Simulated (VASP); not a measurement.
In2SiS: single point with PBE

Crystal: In2SiS.

```
CELL_PARAMETERS angstrom
4.00517 0.00000 0.00000
0.00000 4.00517 0.00000
0.00000 0.00000 5.59131
ATOMIC_POSITIONS crystal
In 0.00000 0.00000 0.50000
In 0.50000 0.50000 0.00000
Si 0.50000 0.50000 0.50000
S 0.00000 0.00000 0.00000
```

The cell was generated, and may not be a known phase.

```
Program                : VASP 6.6.1
Task                   : single point
Functional             : PBE
Potentials or basis    : VASP PAW PBE potentials, release 64 (In_d, Si, S)
Cutoff                 : 500 eV
k mesh                 : 4 × 4 × 3
Occupations            : gaussian, width 0.15 eV
Spin                   : no spin polarisation
Dipole correction      : no
Further INCAR settings : ALGO = Normal; EDIFF = 1e-06; NBANDS = 26
```

```
Pressure               : -0.1 GPa
Band gap on the k mesh : zero (bands 18 and 19 overlap by 3.25 eV)
```

Levels at points of the mesh, in eV from the Fermi level:
```csv
k point,band 16,band 17,band 18,band 19,band 20,band 21
"(0.00, 0.00, 0.00)",-3.18,-0.76,-0.21,-0.21,0.54,3.45
"(0.50, 0.00, 0.00)",-2.35,-2.05,0.80,1.12,1.78,3.52
"(0.50, 0.50, 0.00)",-3.38,-2.46,-2.46,-2.11,-1.71,3.55
```

It took 28 s on 1 thread of Intel Xeon 8481C (shared host), peak memory 0.19 GiB.

Caveat: the k points lie up to 0.39 Å⁻¹ apart, too coarse for converged energies and pressures of a metal; spin-orbit coupling is left out, which moves the levels of the heavy elements.
